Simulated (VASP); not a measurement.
# SnPb3Se4 (P4/mmm) in VASP: notebook, part 2 of 3

VASP 6.6.1.

## Step 4: Single point, PBE (25.99 Å³/atom)

This run uses another cell than the first one, of 25.99 Å³/atom.

File INCAR:

```
PREC = Accurate ; ENCUT = 520
EDIFF = 1E-7 ; ISMEAR = 0
SIGMA = 0.1 ; LREAL = False
LASPH = True ; NELM = 80
ALGO = Normal ; ISIF = 2
LWAVE = False ; LCHARG = False
GGA = PE ; NBANDS = 50
```

File KPOINTS:

```
regular mesh
0
Gamma
  8 8 4
```

File POSCAR:

```
SnPb3Se4
1.0
    4.1887052049      0.0000000000      0.0000000000
    0.0000000000      4.1887052049      0.0000000000
    0.0000000000      0.0000000000     11.8482932743
Sn Pb Se
1 3 4
Direct
    0.5000000000      0.5000000000      0.0000000000
    0.0000000000      0.0000000000      0.7505364523
    0.0000000000      0.0000000000      0.2494635477
    0.5000000000      0.5000000000      0.5000000000
    0.0000000000      0.0000000000      0.0000000000
    0.5000000000      0.5000000000      0.2459170162
    0.0000000000      0.0000000000      0.5000000000
    0.5000000000      0.5000000000      0.7540829838
```

Potentials or basis: VASP PAW PBE potentials, release 64 (Sn_d, Pb_d, Se).

Started as:

```console
$ cat potpaw_PBE.64/Sn_d/POTCAR potpaw_PBE.64/Pb_d/POTCAR potpaw_PBE.64/Se/POTCAR > POTCAR
$ mpirun -np 1 vasp_std > vasp.out
```

OUTCAR:

```text
PREC = Accurate
   ENCUT = 520
   EDIFF = 1E-7
   ISMEAR = 0
   LREAL = False
   LASPH = True
   NELM = 80
   ISIF = 2
   GGA = PE

 ion  position               nearest neighbor table
   1  0.500  0.500  0.000-   8 2.91   6 2.91   5 2.96   5 2.96   5 2.96   5 2.96
   2  0.000  0.000  0.751-   5 2.96   8 2.96   8 2.96   8 2.96   8 2.96   7 2.97
   3  0.000  0.000  0.249-   5 2.96   6 2.96   6 2.96   6 2.96   6 2.96   7 2.97
   4  0.500  0.500  0.500-   7 2.96   7 2.96   7 2.96   7 2.96   6 3.01   8 3.01
   5  0.000  0.000  0.000-   2 2.96   3 2.96   1 2.96   1 2.96   1 2.96   1 2.96
   6  0.500  0.500  0.246-   1 2.91   3 2.96   3 2.96   3 2.96   3 2.96   4 3.01
   7  0.000  0.000  0.500-   4 2.96   4 2.96   4 2.96   4 2.96   2 2.97   3 2.97
   8  0.500  0.500  0.754-   1 2.91   2 2.96   2 2.96   2 2.96   2 2.96   4 3.01

  LATTYP: Found a simple tetragonal cell.
 ALAT       =     4.1887052049
 C/A-ratio  =     2.8286290619

  Lattice vectors:

 A1 = (   4.1887052049,   0.0000000000,   0.0000000000)
 A2 = (   0.0000000000,   4.1887052049,   0.0000000000)
 A3 = (   0.0000000000,   0.0000000000,  11.8482932743)

Analysis of symmetry for initial positions (statically):
=====================================================================
 Subroutine PRICEL returns:
 Original cell was already a primitive cell.

 Routine SETGRP: Setting up the symmetry group for a
 simple tetragonal supercell.

 Subroutine GETGRP returns: Found 16 space group operations
 (whereof 16 operations were pure point group operations)
 out of a pool of 16 trial point group operations.

The static configuration has the point symmetry D_4h.

Analysis of symmetry for dynamics (positions and initial velocities):
=====================================================================
 Subroutine PRICEL returns:
 Original cell was already a primitive cell.

 Routine SETGRP: Setting up the symmetry group for a
 simple tetragonal supercell.
[... 141 lines left out ...]
   LORBIT       =      0    0 simple, 1 ext, 2 COOP (PROOUT), +10 PAW based schemes
   GGA     = PE    functional components
   LHFCALC =     F    Hartree Fock is set to
   AEXX    =    0.0000 exact exchange contribution
   IVDW    =     0    specifies the selected vdW correction
   LEPSILON=     F    determine dielectric tensor
   LRPA    =     F    only Hartree local field effects (RPA)
 non-spin polarized calculation
 Gauss-broadening in eV      SIGMA  =   0.10
  energy-cutoff  :      520.00
  volume of cell :      207.88
 maximum number of plane-waves:      5628
 NGX is ok and might be reduce to    32

 number of electron      79.9999974 magnetization

 Free energy of the ion-electron system (eV)
  ---------------------------------------------------
  ext. energy  EPLUGINS =         0.00000000
  ---------------------------------------------------
  free energy    TOTEN  =       -32.15339022 eV

  energy without entropy =      -32.15187158  energy(sigma->0) =      -32.15263090

 E-fermi :   6.4121     XC(G=0):  -9.9502

 val. band max:        6.3839449318   @ k =   0.5000   0.0000   0.0000
 cond. band min:       6.5811244363   @ k =   0.5000   0.0000   0.2500
 fundamental gap:      0.1971795045
 Fermi energy:         6.4120806300

 k-point     1 :       0.0000    0.0000    0.0000
  band No.  band energies     occupation
      1     -15.3015      2.00000
      2     -15.2823      2.00000
      3     -15.2731      2.00000
      4     -15.2701      2.00000
      5     -15.2701      2.00000
      6     -10.9189      2.00000
[... 1261 lines left out ...]
     49       9.4038      0.00000
     50       9.4975      0.00000

 [... further k-points ...]

------------------------ aborting loop because EDIFF is reached ----------------------------------------

  FORCE on cell =-STRESS in cart. coord.  units (eV):
  Direction    XX          YY          ZZ          XY          YZ          ZX
  --------------------------------------------------------------------------------------
  -------------------------------------------------------------------------------------
  Total       10.2531700     10.2531700     10.2567801      0.0000000     -0.0000000      0.0000000
  in kB       79.0229710     79.0229710     79.0507946      0.0000000     -0.0000000      0.0000000
  external PRESSURE =      79.0322455 kB  Pullay stress =       0.0000000 kB

 VOLUME and BASIS-vectors are now :
 -----------------------------------------------------------------------------
  energy-cutoff  :      520.00
  volume of cell :      207.88
      direct lattice vectors                 reciprocal lattice vectors
     4.188705205  0.000000000  0.000000000     0.238737259  0.000000000  0.000000000
     0.000000000  4.188705205  0.000000000     0.000000000  0.238737259  0.000000000
     0.000000000  0.000000000 11.848293274     0.000000000  0.000000000  0.084400342

 POSITION                                       TOTAL-FORCE (eV/Angst)
 -----------------------------------------------------------------------------------
      2.09435      2.09435      0.00000         0.000000     -0.000000      0.000000
      0.00000      0.00000      8.89258         0.000000     -0.000000     -0.000876
      0.00000      0.00000      2.95572         0.000000     -0.000000      0.000876
      2.09435      2.09435      5.92415         0.000000     -0.000000      0.000000
      0.00000      0.00000      0.00000         0.000000     -0.000000      0.000000
      2.09435      2.09435      2.91370         0.000000      0.000000      0.001364
      0.00000      0.00000      5.92415         0.000000     -0.000000      0.000000
      2.09435      2.09435      8.93460        -0.000000      0.000000     -0.001364
 -----------------------------------------------------------------------------------
    total drift:                                0.000000     -0.000000     -0.000000

  FREE ENERGIE OF THE ION-ELECTRON SYSTEM (eV)
  ---------------------------------------------------
  free  energy   TOTEN  =       -32.1533902231 eV

  energy  without entropy=      -32.1518715846  energy(sigma->0) =      -32.15263090
```

OSZICAR:

```text
N       E                     dE             d eps       ncg     rms          rms(c)
DAV:   1     0.930693154882E+03    0.93069E+03   -0.36370E+04  4524   0.183E+03
DAV:   2     0.113813863994E+03   -0.81688E+03   -0.79183E+03  4508   0.508E+02
DAV:   3    -0.230725499399E+02   -0.13689E+03   -0.12959E+03  5598   0.216E+02
DAV:   4    -0.326137008394E+02   -0.95412E+01   -0.93469E+01  5516   0.556E+01
DAV:   5    -0.329944157801E+02   -0.38071E+00   -0.37872E+00  5842   0.116E+01    0.636E+00
DAV:   6    -0.321547744341E+02    0.83964E+00   -0.15569E+00  6340   0.704E+00    0.374E+00
DAV:   7    -0.321529166999E+02    0.18577E-02   -0.71719E-01  6690   0.296E+00    0.157E+00
DAV:   8    -0.321556805092E+02   -0.27638E-02   -0.10513E-01  6036   0.233E+00    0.266E-01
DAV:   9    -0.321530329026E+02    0.26476E-02   -0.13525E-02  6108   0.954E-01    0.825E-02
DAV:  10    -0.321533330442E+02   -0.30014E-03   -0.14357E-03  5852   0.167E-01    0.495E-02
DAV:  11    -0.321533863065E+02   -0.53262E-04   -0.20751E-04  6300   0.942E-02    0.118E-02
DAV:  12    -0.321533896554E+02   -0.33489E-05   -0.23162E-05  5874   0.308E-02    0.494E-03
DAV:  13    -0.321533905013E+02   -0.84592E-06   -0.20574E-06  4656   0.764E-03    0.395E-03
DAV:  14    -0.321533902148E+02    0.28643E-06   -0.21627E-07  4018   0.393E-03    0.240E-03
DAV:  15    -0.321533902231E+02   -0.82373E-08   -0.68857E-07  5152   0.408E-03
   1 F= -.32153390E+02 E0= -.32152631E+02  d E =-.151864E-02
```

It took 6.1 min on 1 thread of Intel Xeon 6975P-C (Granite Rapids), shared host; peak memory 0.55 GiB.

Results:

- Free energy: -32.1534 eV
- Pressure: 7.9 GPa
- Band gap on the k mesh: 0.02 eV (least direct gap 0.06 eV)

Levels at points of the mesh, in eV from the valence-band top:
```
           k point  band 37  band 38  band 39  band 40  band 41  band 42  band 43  band 44
(0.00, 0.00, 0.00)    -2.41    -2.41    -2.01    -1.88     2.27     2.40     3.05     3.90
(0.50, 0.00, 0.00)    -1.00    -0.86    -0.05    -0.04     0.02     0.47     1.17     1.24
(0.50, 0.50, 0.00)    -3.95    -3.94    -1.03    -0.93     1.59     1.75     3.07     3.07
(0.00, 0.00, 0.50)    -2.63    -2.63    -1.42    -1.31     2.42     2.55     3.17     3.43
(0.50, 0.00, 0.50)    -0.73    -0.72    -0.71    -0.24     0.64     0.65     0.71     0.73
(0.50, 0.50, 0.50)    -2.88    -2.74    -2.73    -2.47     3.64     3.64     3.67     3.67
```

Caveat: the cell stands under pressure; the smearing spreads over this small gap; spin-orbit coupling is left out, which moves the levels of the heavy elements. A k mesh can miss the band edges.

## Step 5: Single point, PBE (26.87 Å³/atom)

This run uses another cell than the first one, of 26.87 Å³/atom.

File INCAR:

```
SYSTEM = SnPb3Se4
PREC = Accurate
ENCUT = 520
EDIFF = 1E-7
ISMEAR = 0
SIGMA = 0.1
LREAL = .False.
LASPH = .True.
NELM = 60
ALGO = Normal
ISIF = 2
LWAVE = .False.
LCHARG = .False.
GGA = PE
NBANDS = 50
```

File KPOINTS:

```
Automatic mesh
0
Gamma
  8 8 4
  0 0 0
```

File POSCAR:

```
SnPb3Se4
1.0
    4.2358429093      0.0000000000      0.0000000000
    0.0000000000      4.2358429093      0.0000000000
    0.0000000000      0.0000000000     11.9810372258
Sn Pb Se
1 3 4
Direct
    0.5000000000      0.5000000000      0.0000000000
    0.0000000000      0.0000000000      0.7506978618
    0.0000000000      0.0000000000      0.2493021382
    0.5000000000      0.5000000000      0.5000000000
    0.0000000000      0.0000000000      0.0000000000
    0.5000000000      0.5000000000      0.2459849219
    0.0000000000      0.0000000000      0.5000000000
    0.5000000000      0.5000000000      0.7540150781
```

Potentials or basis: VASP PAW PBE potentials, release 64 (Sn_d, Pb_d, Se).

Started as:

```console
$ cat potpaw_PBE.64/Sn_d/POTCAR potpaw_PBE.64/Pb_d/POTCAR potpaw_PBE.64/Se/POTCAR > POTCAR
$ mpirun -np 1 vasp_std > vasp.out
```

OUTCAR:

```text
SYSTEM = SnPb3Se4
   PREC = Accurate
   ENCUT = 520
   EDIFF = 1E-7
   ISMEAR = 0
   LREAL = .False.
   LASPH = .True.
   NELM = 60
   ISIF = 2
   GGA = PE

 ion  position               nearest neighbor table
   1  0.500  0.500  0.000-   6 2.95   8 2.95   5 3.00   5 3.00   5 3.00   5 3.00
   2  0.000  0.000  0.751-   5 2.99   8 3.00   8 3.00   8 3.00   8 3.00   7 3.00
   3  0.000  0.000  0.249-   5 2.99   6 3.00   6 3.00   6 3.00   6 3.00   7 3.00
   4  0.500  0.500  0.500-   7 3.00   7 3.00   7 3.00   7 3.00   8 3.04   6 3.04
   5  0.000  0.000  0.000-   2 2.99   3 2.99   1 3.00   1 3.00   1 3.00   1 3.00
   6  0.500  0.500  0.246-   1 2.95   3 3.00   3 3.00   3 3.00   3 3.00   4 3.04
   7  0.000  0.000  0.500-   4 3.00   4 3.00   4 3.00   4 3.00   2 3.00   3 3.00
   8  0.500  0.500  0.754-   1 2.95   2 3.00   2 3.00   2 3.00   2 3.00   4 3.04

  LATTYP: Found a simple tetragonal cell.
 ALAT       =     4.2358429093
 C/A-ratio  =     2.8284895078

  Lattice vectors:

 A1 = (   4.2358429093,   0.0000000000,   0.0000000000)
 A2 = (   0.0000000000,   4.2358429093,   0.0000000000)
 A3 = (   0.0000000000,   0.0000000000,  11.9810372258)

Analysis of symmetry for initial positions (statically):
=====================================================================
 Subroutine PRICEL returns:
 Original cell was already a primitive cell.

 Routine SETGRP: Setting up the symmetry group for a
 simple tetragonal supercell.

 Subroutine GETGRP returns: Found 16 space group operations
 (whereof 16 operations were pure point group operations)
 out of a pool of 16 trial point group operations.

The static configuration has the point symmetry D_4h.

Analysis of symmetry for dynamics (positions and initial velocities):
=====================================================================
 Subroutine PRICEL returns:
 Original cell was already a primitive cell.

 Routine SETGRP: Setting up the symmetry group for a
 simple tetragonal supercell.

 Subroutine GETGRP returns: Found 16 space group operations
 (whereof 16 operations were pure point group operations)
 out of a pool of 16 trial point group operations.

The dynamic configuration has the point symmetry D_4h.

 Subroutine INISYM returns: Found 16 space group operations
 (whereof 16 operations are pure point group operations),
 and found     1 'primitive' translations

----------------------------------------------------------------------------------------

                                     Primitive cell

  volume of cell :     214.9681

  direct lattice vectors                    reciprocal lattice vectors
     4.235842909  0.000000000  0.000000000     0.236080521  0.000000000  0.000000000
     0.000000000  4.235842909  0.000000000     0.000000000  0.236080521  0.000000000
     0.000000000  0.000000000 11.981037226     0.000000000  0.000000000  0.083465228

  length of vectors
     4.235842909  4.235842909 11.981037226     0.236080521  0.236080521  0.083465228

  position of ions in fractional coordinates (direct lattice)
     0.500000000  0.500000000  0.000000000
     0.000000000  0.000000000  0.750697862
     0.000000000  0.000000000  0.249302138
     0.500000000  0.500000000  0.500000000
     0.000000000  0.000000000  0.000000000
     0.500000000  0.500000000  0.245984922
     0.000000000  0.000000000  0.500000000
[... 64 lines left out ...]
  0.500000  0.125000  0.250000      8.000000
 [... further k-points ...]
   k-points           NKPTS =     45   k-points in BZ     NKDIM =     45   number of bands    NBANDS=     50
   number of dos      NEDOS =    301   number of ions     NIONS =      8
   total plane-waves  NPLWV =  92160
   dimension x,y,z NGX =    32 NGY =   32 NGZ =   90
   dimension x,y,z NGXF=    64 NGYF=   64 NGZF=  180
   ions per type =               1   3   4
   NGX,Y,Z   is equivalent  to a cutoff of  12.56, 12.56, 12.49 a.u.
   NGXF,Y,Z  is equivalent  to a cutoff of  25.12, 25.12, 24.98 a.u.
 SYSTEM =  SnPb3Se4
   PREC   = accura    normal or accurate (medium, high low for compatibility)
   ISTART =      0    job   : 0-new  1-cont  2-samecut
   ICHARG =      2    charge: 1-file 2-atom 10-const
   ISPIN  =      1    spin polarized calculation?
   LNONCOLLINEAR =      F non collinear calculations
   LSORBIT =      F    spin-orbit coupling
   LASPH  =      T    aspherical Exc in radial PAW
   ENCUT  =  520.0 eV  38.22 Ry    6.18 a.u.   7.88  7.88 22.28*2*pi/ulx,y,z
   NELM   =     60;   NELMIN=  2; NELMDL= -5     # of ELM steps
   EDIFF  = 0.1E-06   stopping-criterion for ELM
   LREAL  =      F    real-space projection
   EDIFFG = 0.1E-05   stopping-criterion for IOM
   NSW    =      0    number of steps for IOM
   IBRION =     -1    ionic relax: 0-MD 1-quasi-New 2-CG
   NFREE  =      0    steps in history (QN), initial steepest desc. (CG)
   ISIF   =      2    stress and relaxation
   ISYM   =      2    0-nonsym 1-usesym 2-fastsym
   POTIM  = 0.5000    time-step for ionic-motion
   TEBEG  =    0.0;   TEEND  =   0.0 temperature during run
   PSTRESS=    0.0 pullay stress
   NELECT =      80.0000    total number of electrons
   NUPDOWN=      -1.0000    fix difference up-down
   EMIN   =  10.00;   EMAX   =-10.00  energy-range for DOS
   EFERMI =   0.00;   METHOD = LEGACY
   ISMEAR =     0;   SIGMA  =   0.10  broadening in eV -4-tet -1-fermi 0-gaus
   EFERMI_NEDOS =   21; number of points for ismear=-14 and -15
   IALGO  =     38    algorithm
   IMIX   =      4    mixing-type and parameters
     AMIX     =   0.40;   BMIX     =  1.00
     AMIX_MAG =   1.60;   BMIX_MAG =  1.00
  volume/ion in A,a.u.               =      26.87       181.33
  Fermi-wavevector in a.u.,A,eV,Ry     =   1.177552  2.225251 18.866232  1.386629
  Thomas-Fermi vector in A             =   2.313897
   LORBIT       =      0    0 simple, 1 ext, 2 COOP (PROOUT), +10 PAW based schemes
   GGA     = PE    functional components
   LHFCALC =     F    Hartree Fock is set to
   AEXX    =    0.0000 exact exchange contribution
   IVDW    =     0    specifies the selected vdW correction
   LEPSILON=     F    determine dielectric tensor
   LRPA    =     F    only Hartree local field effects (RPA)
 non-spin polarized calculation
 Gauss-broadening in eV      SIGMA  =   0.10
  energy-cutoff  :      520.00
  volume of cell :      214.97
 maximum number of plane-waves:      5828
 NGX is ok and might be reduce to    32

 number of electron      80.0000012 magnetization

 Free energy of the ion-electron system (eV)
  ---------------------------------------------------
  ext. energy  EPLUGINS =         0.00000000
  ---------------------------------------------------
  free energy    TOTEN  =       -32.44856528 eV

  energy without entropy =      -32.44711337  energy(sigma->0) =      -32.44783932

 E-fermi :   5.9904     XC(G=0):  -9.7915

 val. band max:        5.9634577102   @ k =   0.5000   0.0000   0.0000
 cond. band min:       6.2130029382   @ k =   0.5000   0.0000   0.2500
 fundamental gap:      0.2495452280
 Fermi energy:         5.9903600636

 k-point     1 :       0.0000    0.0000    0.0000
  band No.  band energies     occupation
      1     -15.6849      2.00000
      2     -15.6714      2.00000
      3     -15.6620      2.00000
      4     -15.6602      2.00000
      5     -15.6602      2.00000
      6     -11.2650      2.00000
[... 1261 lines left out ...]
     49       8.9296      0.00000
     50       9.0227      0.00000

 [... further k-points ...]

------------------------ aborting loop because EDIFF is reached ----------------------------------------

  FORCE on cell =-STRESS in cart. coord.  units (eV):
  Direction    XX          YY          ZZ          XY          YZ          ZX
  --------------------------------------------------------------------------------------
  -------------------------------------------------------------------------------------
  Total        7.2684967      7.2684967      7.2701615      0.0000000     -0.0000000     -0.0000000
  in kB       54.1727737     54.1727737     54.1851814      0.0000000     -0.0000000     -0.0000000
  external PRESSURE =      54.1769096 kB  Pullay stress =       0.0000000 kB

 VOLUME and BASIS-vectors are now :
 -----------------------------------------------------------------------------
  energy-cutoff  :      520.00
  volume of cell :      214.97
      direct lattice vectors                 reciprocal lattice vectors
     4.235842909  0.000000000  0.000000000     0.236080521  0.000000000  0.000000000
     0.000000000  4.235842909  0.000000000     0.000000000  0.236080521  0.000000000
     0.000000000  0.000000000 11.981037226     0.000000000  0.000000000  0.083465228

 POSITION                                       TOTAL-FORCE (eV/Angst)
 -----------------------------------------------------------------------------------
      2.11792      2.11792      0.00000         0.000000     -0.000000     -0.000000
      0.00000      0.00000      8.99414         0.000000     -0.000000     -0.000832
      0.00000      0.00000      2.98690         0.000000     -0.000000      0.000832
      2.11792      2.11792      5.99052         0.000000     -0.000000     -0.000000
      0.00000      0.00000      0.00000         0.000000     -0.000000     -0.000000
      2.11792      2.11792      2.94715         0.000000      0.000000      0.001190
      0.00000      0.00000      5.99052         0.000000     -0.000000     -0.000000
      2.11792      2.11792      9.03388        -0.000000      0.000000     -0.001190
 -----------------------------------------------------------------------------------
    total drift:                                0.000000     -0.000000     -0.000000

  FREE ENERGIE OF THE ION-ELECTRON SYSTEM (eV)
  ---------------------------------------------------
  free  energy   TOTEN  =       -32.4485652803 eV

  energy  without entropy=      -32.4471133655  energy(sigma->0) =      -32.44783932
```

Run time: 4.4 min. Hardware: 1 thread of Intel Xeon 6975P-C (Granite Rapids), shared host; peak memory 0.55 GiB.

Results:

- Free energy: -32.4486 eV
- Pressure: 5.4 GPa
- Band gap on the k mesh: 0.01 eV

Levels at points of the mesh, in eV from the valence-band top:
```csv
k point,band 37,band 38,band 39,band 40,band 41,band 42,band 43,band 44
"(0.00, 0.00, 0.00)",-2.28,-2.28,-1.93,-1.81,2.21,2.34,3.18,4.02
"(0.50, 0.00, 0.00)",-0.99,-0.85,-0.06,0.00,0.01,0.38,1.16,1.29
"(0.50, 0.50, 0.00)",-3.75,-3.75,-1.01,-0.92,1.59,1.75,3.20,3.20
"(0.00, 0.00, 0.50)",-2.49,-2.49,-1.38,-1.28,2.40,2.53,3.30,3.55
"(0.50, 0.00, 0.50)",-0.73,-0.73,-0.72,-0.26,0.66,0.67,0.73,0.75
"(0.50, 0.50, 0.50)",-2.76,-2.62,-2.62,-2.37,3.63,3.72,3.73,3.73
```

Caveat: the cell stands under pressure; the smearing spreads over this small gap; spin-orbit coupling is left out, which moves the levels of the heavy elements.

[end of part 2 of 3]

The gap in the log of VASP goes by the Fermi energy; the results here count the filled bands.